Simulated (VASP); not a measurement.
Si:

```
CELL_PARAMETERS angstrom
0.00000 8.14918 8.14918
8.14918 0.00000 8.14918
8.14918 8.14918 0.00000
ATOMIC_POSITIONS crystal
Si 0.98359 0.01785 0.01110
Si 0.67013 0.00702 0.98444
Si 0.00535 0.66506 0.99327
Si 0.99128 0.99960 0.67402
Si 0.34407 0.33053 0.33153
Si 0.67483 0.66614 0.99203
Si 0.67551 0.98458 0.67102
Si 0.99119 0.66180 0.67962
Si 0.66515 0.65880 0.68412
Si 0.09198 0.08951 0.07066
Si 0.73714 0.08057 0.09287
Si 0.08282 0.74816 0.08262
Si 0.07983 0.08317 0.75579
Si 0.42194 0.40679 0.42456
Si 0.76183 0.75137 0.07286
Si 0.74934 0.08736 0.75254
Si 0.07211 0.74641 0.75349
Si 0.75068 0.75285 0.75400
Si 0.00666 0.98403 0.33904
Si 0.33680 0.33817 0.00217
Si 0.68083 0.00077 0.33101
Si 0.99874 0.67164 0.33946
Si 0.32068 0.33621 0.67003
Si 0.65730 0.66949 0.32770
Si 0.08939 0.08408 0.41861
Si 0.41061 0.41662 0.08383
Si 0.75275 0.07717 0.41921
Si 0.09752 0.75463 0.41156
Si 0.42404 0.42264 0.74470
Si 0.75901 0.74706 0.41741
Si 0.00882 0.34442 0.99910
Si 0.33687 0.00544 0.33324
Si 0.66823 0.33320 0.00787
Si 0.99297 0.32780 0.68022
Si 0.33979 0.65858 0.32413
Si 0.66745 0.32516 0.66761
Si 0.08459 0.41397 0.07880
Si 0.42711 0.08435 0.41389
Si 0.74998 0.42568 0.08749
Si 0.07598 0.42453 0.75099
Si 0.40874 0.74877 0.41742
Si 0.75034 0.41293 0.74445
Si 0.33568 0.99615 0.97848
Si 0.99949 0.33502 0.32903
Si 0.34091 0.65720 0.99714
Si 0.32690 0.00015 0.67386
Si 0.66707 0.34243 0.33158
Si 0.33247 0.64997 0.67311
Si 0.41505 0.08689 0.08306
Si 0.08864 0.41111 0.41263
Si 0.42600 0.74833 0.07301
Si 0.42034 0.07175 0.75387
Si 0.74556 0.42270 0.41488
Si 0.40730 0.74896 0.74974
```

Base run:

```yaml
Program: VASP 6.6.1
Functional: RPBE
Potentials_or_basis: VASP PAW PBE potentials, release 64 (Si)
Cutoff: 500 eV
k_mesh: 1 × 1 × 1, shifted
Occupations: fermi-dirac, width 0.05 eV
Spin: no spin polarisation
```

Its results: band gap on the k mesh 0.69 eV; pressure 5.3 GPa; largest force 3.941 eV/Å.

**Question.** The run is repeated on the same cell with these changes: functional from RPBE to PBEsol. What comes out?

**Answer.** Band gap on the k mesh 0.54 eV; pressure 2.2 GPa; largest force 3.815 eV/Å.

PBEsol binds more tightly than RPBE, so the same cell stands under less pressure.

Caveats: the PAW data sets were made with another functional, which shifts forces and pressure a little; a shifted mesh leaves out Γ, where band edges can lie; the cell stands under pressure (at least some runs).

A k mesh can miss the band edges.

Wall time of the runs with 54 atoms in the input: RPBE single point, 27 min; PBEsol single point, 31 min. They ran on one MPI rank of virtual AMD Turin. Launch command: `mpirun -np 1 vasp_std > vasp.out`. Each time covers all that its run computed. The hosts were shared, so the times are rough.
